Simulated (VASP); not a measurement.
Rh, 1 atom in the cell. The structure is cubic, space group Fm-3m (No. 225). Conventional cell: a = 3.830 Å, b = 3.830 Å, c = 3.830 Å, α = 90.00°, β = 90.00°, γ = 90.00°. Within 3.6 Å of Rh (site symmetry m-3m) lie 12 Rh at 2.71 Å. 

* Program: VASP 6.6.1
* Task: single point
* Functional: PBE
* Potentials or basis: VASP PAW PBE potentials, release 64 (Rh_pv)
* Cutoff: 520 eV
* k mesh: 24 × 24 × 24
* Occupations: gaussian, width 0.1 eV
* Spin: no spin polarisation
* Dipole correction: no
* Further INCAR settings: ALGO = Fast; EDIFF = 1e-06; NBANDS = 14

Potentials or basis: VASP PAW PBE potentials, release 64 (Rh_pv).

Run with:

```sh
$ cat potpaw_PBE.64/Rh_pv/POTCAR > POTCAR
$ mpirun -np 1 vasp_std > vasp.out
```

Hardware: 1 thread of Intel(R) Xeon(R) 6975P-C (Granite Rapids) (shared host).

**Question.** How long does it take, and how much memory?

**Answer.** Run time: 26 s on 1 thread of Intel(R) Xeon(R) 6975P-C (Granite Rapids) (shared host), peak memory 0.18 GiB. Counts: scf iterations 12, k points 413.
